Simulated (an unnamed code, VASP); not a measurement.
# One calculation of LiH, two programs

```
Li H
1.0
     0.00000    2.10994    2.10994
     2.10994    0.00000    2.10994
     2.10994    2.10994    0.00000
Li H
1 1
Cartesian
  1.0550 1.0550 1.0550
  2.1099 2.1099 2.1099
```

Alike in both runs: task single point; functional PBE; k mesh 8 × 8 × 8; occupations gaussian, width 0.1 eV; no spin polarisation.

|  | VASP | unnamed code |
| --- | --- | --- |
| version | VASP 6.6.1 | unnamed code |
| potentials or method | VASP PAW PBE potentials, release 64 (Li_sv, H) | scalar-relativistic, plane waves, PAW |
| plane-wave cutoff (eV) | 520 | 420 |
| valence electrons in the cell | 4 | 4 |

```csv
,VASP,unnamed code,unnamed code less VASP
gap on the k mesh at the Fermi level (eV),4.28,4.27,-0.007
least direct gap on the mesh (eV),5.40,5.39,-0.005
```

Noted on VASP's run: the cutoff is under 1.25 times that of the potentials, so the pressure is a little rough.

Cost of the runs:

- unnamed code: 1.9 s of wall time on 1 thread of an Intel Xeon at 2.5 GHz (Skylake/Cascade Lake), started by `dft run input.yaml --threads 1 --pin off --max-ram 2560MiB --backend cpu --events-out ev --progress --plain --runs-dir out`.

Each time is that of a single run on a shared host, so it is rough. A run may also have computed things that aren't shown. The unnamed code was a development build.
